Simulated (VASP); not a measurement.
A run of VASP 6.6.1 is set up as follows.

Contents of INCAR:

```
SYSTEM = PaTe
  PREC = Accurate
  ENCUT = 520
  EDIFF = 1E-7
  ISMEAR = 0
  SIGMA = 0.05
  LREAL = .FALSE.
  LASPH = .TRUE.
  NELM = 150
  ALGO = Normal
  ISIF = 2
  LWAVE = .FALSE.
  LCHARG = .TRUE.
  ISPIN = 2
  MAGMOM = 0.05 0
  LORBIT = 11
  LMAXMIX = 6
  GGA = PS
  LELF = .TRUE.
  LVHAR = .TRUE.
  NBANDS = 20
```

File KPOINTS:

```
regular mesh
0
G
  8 8 8
  0 0 0
```

The input POSCAR:

```
PaTe
1.0
    3.6725634819      0.0000000000      0.0000000000
    0.0000000000      3.6725634819      0.0000000000
    0.0000000000      0.0000000000      3.6725634819
Pa Te
1 1
Direct
    0.0000000000      0.0000000000      0.0000000000
    0.5000000000      0.5000000000      0.5000000000
```

Potentials or basis: VASP PAW PBE potentials, release 64 (Pa, Te).

The run is started by

```bash
$ cat potpaw_PBE.64/Pa/POTCAR potpaw_PBE.64/Te/POTCAR > POTCAR
$ mpirun -np 1 vasp_std > vasp.out
```

(1) Predict the net moment.

(2) What does it give for the pressure?

## Answers

(1) 0.00 μB per cell.

(2) -0.1 GPa.

Caveat: the PAW data sets were made with another functional, which shifts forces and pressure a little.

Time and hardware: the PBEsol single point behind this (2 atoms in its input) took 38 s of wall time on one MPI rank of AMD EPYC 9R45 (Zen 5). The host was shared, so the time is rough.
